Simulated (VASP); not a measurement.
# InSb (Imm2) in VASP: further runs

The runs below take InSb through single point, with r2SCAN.

Everything below comes from runs of VASP 6.6.1. Logs are shortened: lines on timing, memory, paths and dates and some standing lists are left out, and cuts for length are marked.

## Step 1: The cell of the first run

The structure is orthorhombic, space group Imm2 (No. 44). The conventional cell has a = 4.590 Å, b = 4.664 Å, c = 6.491 Å, α = 90.00°, β = 90.00°, γ = 90.00°. Within 3.7 Å of In (site symmetry mm2) lie 4 Sb at 2.82 to 2.83 Å. Sb (site symmetry mm2) has 4 In at 2.82 to 2.83 Å within 3.7 Å.

## Step 2: Single point, r2SCAN (strained cell)

Input file POSCAR:

```
InSb
1.0
    0.0262273247      3.2718587569      3.2456314322
    3.2718587569      0.0262273247      3.2456314322
    3.2980860816      3.2980860816      0.0000000000
In Sb
1 1
Direct
    0.0013568278      0.0013568278     -0.0013568278
    0.2486431722      0.2486431722      0.2513568278
```

Input file INCAR.step1:

```
SYSTEM = InSb
PREC = Accurate ; ENCUT = 550
ISMEAR = 0 ; SIGMA = 0.1
LREAL = .FALSE. ; LASPH = .TRUE.
NELM = 120 ; NBANDS = 16
GGA = PE ; ALGO = Normal
EDIFF = 1E-5 ; LWAVE = .TRUE.
LCHARG = .FALSE. ; GGA_COMPAT = .FALSE.
```

Input file INCAR.step2:

```
SYSTEM = InSb
PREC = Accurate ; ENCUT = 550
EDIFF = 1E-6 ; ISMEAR = 0
SIGMA = 0.1 ; LREAL = .FALSE.
LASPH = .TRUE. ; NELM = 120
ALGO = Normal ; ISIF = 2
LWAVE = .FALSE. ; LCHARG = .TRUE.
METAGGA = R2SCAN ; LMIXTAU = .TRUE.
LELF = .TRUE. ; LVHAR = .TRUE.
NBANDS = 16 ; ISTART = 1
GGA_COMPAT = .FALSE.
```

Input file KPOINTS:

```
regular mesh
0
G
  10 10 10
  0 0 0
```

Potentials or basis: VASP PAW PBE potentials, release 64 (In_d, Sb).

Command:

```sh
cat potpaw_PBE.64/In_d/POTCAR potpaw_PBE.64/Sb/POTCAR > POTCAR
cp INCAR.step1 INCAR
mpirun -np 1 vasp_std > vasp.out
cp INCAR.step2 INCAR
mpirun -np 1 vasp_std > vasp.out
```

OUTCAR:

```text
SYSTEM = InSb
   PREC = Accurate
   ENCUT = 550
   EDIFF = 1E-6
   ISMEAR = 0
   LREAL = .FALSE.
   LASPH = .TRUE.
   NELM = 120
   ISIF = 2
   METAGGA = R2SCAN
   ISTART = 1

 ion  position               nearest neighbor table
   1  0.001  0.001  0.999-   2 2.82   2 2.82   2 2.83   2 2.83
   2  0.249  0.249  0.251-   1 2.82   1 2.82   1 2.83   1 2.83

  LATTYP: Found a body centered orthorhombic cell.
 ALAT       =     4.5900159899
 B/A-ratio  =     1.0161616162
 C/A-ratio  =     1.4142135624

  Lattice vectors:

 A1 = (   3.2718587569,   0.0262273247,  -3.2456314322)
 A2 = (  -3.2718587569,  -0.0262273247,  -3.2456314322)
 A3 = (   0.0262273247,   3.2718587569,   3.2456314322)

Analysis of symmetry for initial positions (statically):
=====================================================================
 Subroutine PRICEL returns:
 Original cell was already a primitive cell.

 Routine SETGRP: Setting up the symmetry group for a
 body centered orthorhombic supercell.

 Subroutine GETGRP returns: Found  4 space group operations
 (whereof  4 operations were pure point group operations)
 out of a pool of  8 trial point group operations.

The static configuration has the point symmetry C_2v.

Analysis of symmetry for dynamics (positions and initial velocities):
=====================================================================
 Subroutine PRICEL returns:
 Original cell was already a primitive cell.

 Routine SETGRP: Setting up the symmetry group for a
 body centered orthorhombic supercell.

 Subroutine GETGRP returns: Found  4 space group operations
 (whereof  4 operations were pure point group operations)
 out of a pool of  8 trial point group operations.

The dynamic configuration has the point symmetry C_2v.

 Subroutine INISYM returns: Found  4 space group operations
 (whereof  4 operations are pure point group operations),
 and found     1 'primitive' translations

----------------------------------------------------------------------------------------

                                     Primitive cell

  volume of cell :      69.4849

  direct lattice vectors                    reciprocal lattice vectors
     0.026227325  3.271858757  3.245631432    -0.154053228  0.154053228  0.154053228
     3.271858757  0.026227325  3.245631432     0.154053228 -0.154053228  0.154053228
     3.298086082  3.298086082  0.000000000     0.151603078  0.151603078 -0.154053228

  length of vectors
     4.608673452  4.608673452  4.664198066     0.266828018  0.266828018  0.264006408

  position of ions in fractional coordinates (direct lattice)
     0.001356828  0.001356828  0.998643172
     0.248643172  0.248643172  0.251356828

  ion indices of the primitive-cell ions
   primitive index   ion index
                 1           1
                 2           2

----------------------------------------------------------------------------------------

 KPOINTS: regular mesh

Automatic generation of k-mesh.
 Grid dimensions read from file:
 generate k-points for:   10   10   10

 Generating k-lattice:

  Cartesian coordinates                     Fractional coordinates (reciprocal lattice)
    -0.015405323  0.015405323  0.015405323     0.100000000 -0.000000000  0.000000000
     0.015405323 -0.015405323  0.015405323    -0.000000000  0.100000000  0.000000000
     0.015160308  0.015160308 -0.015405323    -0.000000000 -0.000000000  0.100000000

  Length of vectors
     0.026682802  0.026682802  0.026400641

  Shift w.r.t. Gamma in fractional coordinates (k-lattice)
     0.000000000  0.000000000  0.000000000

 Subroutine IBZKPT returns following result:
 ===========================================

 Found    171 irreducible k-points:

 Following reciprocal coordinates:
            Coordinates               Weight
  0.000000  0.000000  0.000000      1.000000
  0.100000  0.000000  0.000000      4.000000
  0.200000  0.000000  0.000000      4.000000
  0.300000  0.000000  0.000000      4.000000
  0.400000  0.000000  0.000000      4.000000
  0.500000  0.000000  0.000000      2.000000
[... 16 lines left out ...]
  0.300000  0.300000  0.000000      2.000000
  0.400000  0.300000  0.000000      4.000000
 [... further k-points ...]
   k-points           NKPTS =    171   k-points in BZ     NKDIM =    171   number of bands    NBANDS=     16
   number of dos      NEDOS =    301   number of ions     NIONS =      2
   total plane-waves  NPLWV =  46656
   dimension x,y,z NGX =    36 NGY =   36 NGZ =   36
   dimension x,y,z NGXF=    72 NGYF=   72 NGZF=   72
   ions per type =               1   1
   NGX,Y,Z   is equivalent  to a cutoff of  12.99, 12.99, 12.83 a.u.
   NGXF,Y,Z  is equivalent  to a cutoff of  25.97, 25.97, 25.66 a.u.
 SYSTEM =  InSb
   PREC   = accura    normal or accurate (medium, high low for compatibility)
   ISTART =      1    job   : 0-new  1-cont  2-samecut
   ICHARG =      0    charge: 1-file 2-atom 10-const
   ISPIN  =      1    spin polarized calculation?
   LNONCOLLINEAR =      F non collinear calculations
   LSORBIT =      F    spin-orbit coupling
   LASPH  =      T    aspherical Exc in radial PAW
   ENCUT  =  550.0 eV  40.42 Ry    6.36 a.u.   8.81  8.81  8.92*2*pi/ulx,y,z
   NELM   =    120;   NELMIN=  2; NELMDL=  0     # of ELM steps
   EDIFF  = 0.1E-05   stopping-criterion for ELM
   LREAL  =      F    real-space projection
   EDIFFG = 0.1E-04   stopping-criterion for IOM
   NSW    =      0    number of steps for IOM
   IBRION =     -1    ionic relax: 0-MD 1-quasi-New 2-CG
   NFREE  =      0    steps in history (QN), initial steepest desc. (CG)
   ISIF   =      2    stress and relaxation
   ISYM   =      2    0-nonsym 1-usesym 2-fastsym
   POTIM  = 0.5000    time-step for ionic-motion
   TEBEG  =    0.0;   TEEND  =   0.0 temperature during run
   PSTRESS=    0.0 pullay stress
   NELECT =      18.0000    total number of electrons
   NUPDOWN=      -1.0000    fix difference up-down
   EMIN   =  10.00;   EMAX   =-10.00  energy-range for DOS
   EFERMI =   0.00;   METHOD = LEGACY
   ISMEAR =     0;   SIGMA  =   0.10  broadening in eV -4-tet -1-fermi 0-gaus
   EFERMI_NEDOS =   21; number of points for ismear=-14 and -15
   IALGO  =     38    algorithm
   IMIX   =      4    mixing-type and parameters
     AMIX     =   0.40;   BMIX     =  1.00
     AMIX_MAG =   1.60;   BMIX_MAG =  1.00
  volume/ion in A,a.u.               =      34.74       234.45
  Fermi-wavevector in a.u.,A,eV,Ry     =   1.043604  1.972125 14.818218  1.089108
  Thomas-Fermi vector in A             =   2.178320
   LORBIT       =      0    0 simple, 1 ext, 2 COOP (PROOUT), +10 PAW based schemes
   METAGGA = R2SCAN    functional components
   LHFCALC =     F    Hartree Fock is set to
   AEXX    =    0.0000 exact exchange contribution
   IVDW    =     0    specifies the selected vdW correction
   LEPSILON=     F    determine dielectric tensor
   LRPA    =     F    only Hartree local field effects (RPA)
 non-spin polarized calculation
 Gauss-broadening in eV      SIGMA  =   0.10
  energy-cutoff  :      550.00
  volume of cell :       69.48
 maximum number of plane-waves:      2058
   NGX = 17   NGY = 17   NGZ = 17

 number of electron      17.9999997 magnetization

 Free energy of the ion-electron system (eV)
  ---------------------------------------------------
  ext. energy  EPLUGINS =         0.00000000
  ---------------------------------------------------
  free energy    TOTEN  =       -48.76416597 eV

  energy without entropy =      -48.76402468  energy(sigma->0) =      -48.76409533

 E-fermi :   4.7870     XC(G=0):  -9.1457

 val. band max:        4.7355867926   @ k =   0.0000   0.0000   0.0000
 cond. band min:       4.8071068027   @ k =   0.0000   0.0000   0.0000
 fundamental gap:      0.0715200101
 Fermi energy:         4.7870068016

 k-point     1 :       0.0000    0.0000    0.0000
  band No.  band energies     occupation
      1     -10.3580      2.00000
      2     -10.3567      2.00000
      3     -10.3557      2.00000
      4     -10.2622      2.00000
      5     -10.2607      2.00000
      6      -6.2876      2.00000
[... 8 lines left out ...]
     15      13.2941      0.00000
     16      13.4089      0.00000

 k-point     2 :       0.1000    0.0000    0.0000
  band No.  band energies     occupation
      1     -10.3622      2.00000
      2     -10.3545      2.00000
      3     -10.3541      2.00000
      4     -10.2623      2.00000
      5     -10.2608      2.00000
      6      -6.1928      2.00000
[... 8 lines left out ...]
     15      12.6671      0.00000
     16      12.7899      0.00000

 k-point     3 :       0.2000    0.0000    0.0000
  band No.  band energies     occupation
      1     -10.3745      2.00000
      2     -10.3490      2.00000
      3     -10.3488      2.00000
      4     -10.2623      2.00000
      5     -10.2610      2.00000
      6      -5.9195      2.00000
[... 8 lines left out ...]
     15      12.2619      0.00000
     16      12.3958      0.00000

 k-point     4 :       0.3000    0.0000    0.0000
  band No.  band energies     occupation
      1     -10.3896      2.00000
      2     -10.3427      2.00000
      3     -10.3427      2.00000
      4     -10.2617      2.00000
      5     -10.2606      2.00000
      6      -5.5102      2.00000
[... 8 lines left out ...]
     15      12.5328      0.00000
     16      12.6727      0.00000
[... 324 lines left out ...]
 k-point    22 :      -0.2000    0.2000    0.0000
  band No.  band energies     occupation
      1     -10.3963      2.00000
      2     -10.3402      2.00000
      3     -10.3368      2.00000
      4     -10.2635      2.00000
      5     -10.2605      2.00000
      6      -5.3644      2.00000
[... 8 lines left out ...]
     15      13.6112      0.00000
     16      14.1172      0.00000

 k-point    23 :       0.3000    0.3000    0.0000
  band No.  band energies     occupation
      1     -10.4108      2.00000
      2     -10.3295      2.00000
      3     -10.3270      2.00000
      4     -10.2741      2.00000
      5     -10.2543      2.00000
      6      -5.2345      2.00000
[... 8 lines left out ...]
     15      14.2460      0.00000
     16      14.8890      0.00000

 k-point    24 :       0.4000    0.3000    0.0000
  band No.  band energies     occupation
      1     -10.4203      2.00000
      2     -10.3249      2.00000
      3     -10.3213      2.00000
      4     -10.2758      2.00000
      5     -10.2535      2.00000
      6      -4.8772      2.00000
[... 8 lines left out ...]
     15      14.7312      0.00000
     16      15.2898      0.00000

 [... further k-points ...]
[... 5 lines left out ...]
  --------------------------------------------------------------------------------------
  -------------------------------------------------------------------------------------
  Total        0.2277732      0.2277732      0.3283022     -0.2050562      0.0000000      0.0000000
  in kB        5.2519779      5.2519779      7.5699675     -4.7281692      0.0000000      0.0000000
  external PRESSURE =       6.0246411 kB  Pullay stress =       0.0000000 kB

 VOLUME and BASIS-vectors are now :
 -----------------------------------------------------------------------------
  energy-cutoff  :      550.00
  volume of cell :       69.48
      direct lattice vectors                 reciprocal lattice vectors
     0.026227325  3.271858757  3.245631432    -0.154053228  0.154053228  0.154053228
     3.271858757  0.026227325  3.245631432     0.154053228 -0.154053228  0.154053228
     3.298086082  3.298086082  0.000000000     0.151603078  0.151603078 -0.154053228

 POSITION                                       TOTAL-FORCE (eV/Angst)
 -----------------------------------------------------------------------------------
      3.29809      3.29809      0.00881        -0.000000     -0.000000      0.000038
      1.64904      1.64904      1.61401         0.000000      0.000000     -0.000038
 -----------------------------------------------------------------------------------
    total drift:                                0.000000      0.000000     -0.000058

  FREE ENERGIE OF THE ION-ELECTRON SYSTEM (eV)
  ---------------------------------------------------
  free  energy   TOTEN  =       -48.7641659706 eV

  energy  without entropy=      -48.7640246816  energy(sigma->0) =      -48.76409533
```

It took 16 min on 1 thread of Oxide Virtual Turin-like, shared host; peak memory 0.35 GiB.

Results:

```
Free energy            : -48.7642 eV
Pressure               : 0.6 GPa
Band gap on the k mesh : 0.07 eV
```

Levels at points of the mesh, in eV from the valence-band top:
```tsv
k point	band 6	band 7	band 8	band 9	band 10	band 11	band 12	band 13
(0.00, 0.00, 0.00)	-11.02	-0.11	-0.03	0.00	0.07	3.13	3.17	3.24
(0.50, 0.00, 0.00)	-9.61	-5.70	-1.14	-1.04	0.68	4.00	4.05	6.40
(0.50, 0.50, 0.00)	-8.99	-5.99	-2.43	-2.28	1.39	1.63	8.53	8.61
(0.00, 0.00, 0.50)	-9.65	-5.73	-1.03	-1.02	0.82	4.07	4.10	6.47
(0.50, 0.00, 0.50)	-9.01	-6.03	-2.32	-2.31	1.54	1.58	8.51	8.56
```

Caveat: the cell differs from its parent crystal (strained cell); semilocal functionals underestimate gaps, and a narrow one can read as zero; the PAW data sets were made with another functional, which shifts forces and pressure a little; spin-orbit coupling is left out, which moves the levels of the heavy elements.

## Step 3: Single point, r2SCAN (strained cell)

Input file POSCAR:

```
InSb
1.0
    0.0272688144      3.2729002466      3.2456314322
    3.2729002466      0.0272688144      3.2456314322
    3.3001690610      3.3001690610      0.0000000000
In Sb
1 1
Direct
    0.0014093956      0.0014093956     -0.0014093956
    0.2485906044      0.2485906044      0.2514093956
```

Input file INCAR.step1:

```
SYSTEM = InSb
PREC     = Accurate       ! precision mode
ENCUT    = 550            ! plane-wave cutoff, eV
ISMEAR   = 0              ! smearing method
SIGMA    = 0.1            ! smearing width, eV
LREAL    = .False.        ! projectors in reciprocal space
LASPH    = .True.         ! aspherical terms in the spheres
NELM     = 120            ! most SCF steps
NBANDS   = 16             ! bands
GGA      = PE             ! functional
ALGO     = Normal         ! electronic algorithm
EDIFF    = 1E-5           ! SCF threshold, eV
LWAVE    = .True.         ! write WAVECAR
LCHARG   = .False.        ! write CHGCAR
GGA_COMPAT= .False.
```

Input file INCAR.step2:

```
SYSTEM = InSb
PREC     = Accurate       ! precision mode
ENCUT    = 550            ! plane-wave cutoff, eV
EDIFF    = 1E-6           ! SCF threshold, eV
ISMEAR   = 0              ! smearing method
SIGMA    = 0.1            ! smearing width, eV
LREAL    = .False.        ! projectors in reciprocal space
LASPH    = .True.         ! aspherical terms in the spheres
NELM     = 120            ! most SCF steps
ALGO     = Normal         ! electronic algorithm
ISIF     = 2              ! what is computed and relaxed
LWAVE    = .False.        ! write WAVECAR
LCHARG   = .False.        ! write CHGCAR
METAGGA  = R2SCAN         ! meta-GGA
LMIXTAU  = .True.       
NBANDS   = 16             ! bands
ISTART   = 1            
GGA_COMPAT= .False.
```

Input file KPOINTS:

```
Automatic mesh
0
Gamma
  10 10 10
  0 0 0
```

Potentials or basis: VASP PAW PBE potentials, release 64 (In_d, Sb).

Command:

```sh
cat potpaw_PBE.64/In_d/POTCAR potpaw_PBE.64/Sb/POTCAR > POTCAR
cp INCAR.step1 INCAR
mpirun -np 1 vasp_std > vasp.out
cp INCAR.step2 INCAR
mpirun -np 1 vasp_std > vasp.out
```

Run time: 13 min. Hardware: 1 thread of Oxide Virtual Turin-like, shared host; peak memory 0.35 GiB.

Results (log left out):

* Free energy: -48.7642 eV
* Pressure: 0.6 GPa
* Band gap on the k mesh: 0.07 eV

Stress tensor (GPa, compression positive):
```
 0.49 -0.49  0.00
-0.49  0.49  0.00
 0.00  0.00  0.73
```

Levels at points of the mesh, in eV from the valence-band top:
| k point | band 5 | band 6 | band 7 | band 8 | band 9 | band 10 | band 11 | band 12 | band 13 | band 14 |
| --- | --- | --- | --- | --- | --- | --- | --- | --- | --- | --- |
| (0.00, 0.00, 0.00) | -15.00 | -11.02 | -0.12 | -0.04 | 0.00 | 0.07 | 3.12 | 3.17 | 3.25 | 6.12 |
| (0.50, 0.00, 0.00) | -15.00 | -9.60 | -5.70 | -1.14 | -1.04 | 0.67 | 3.99 | 4.05 | 6.40 | 8.74 |
| (0.50, 0.50, 0.00) | -14.99 | -8.99 | -5.99 | -2.43 | -2.28 | 1.38 | 1.63 | 8.52 | 8.60 | 9.27 |
| (0.00, 0.00, 0.50) | -14.99 | -9.65 | -5.73 | -1.03 | -1.02 | 0.82 | 4.07 | 4.09 | 6.47 | 8.62 |
| (0.50, 0.00, 0.50) | -14.99 | -9.01 | -6.03 | -2.31 | -2.31 | 1.54 | 1.58 | 8.50 | 8.55 | 9.25 |

Caveat: the cell differs from its parent crystal (strained cell); semilocal functionals underestimate gaps, and a narrow one can read as zero; the PAW data sets were made with another functional, which shifts forces and pressure a little; spin-orbit coupling is left out, which moves the levels of the heavy elements.
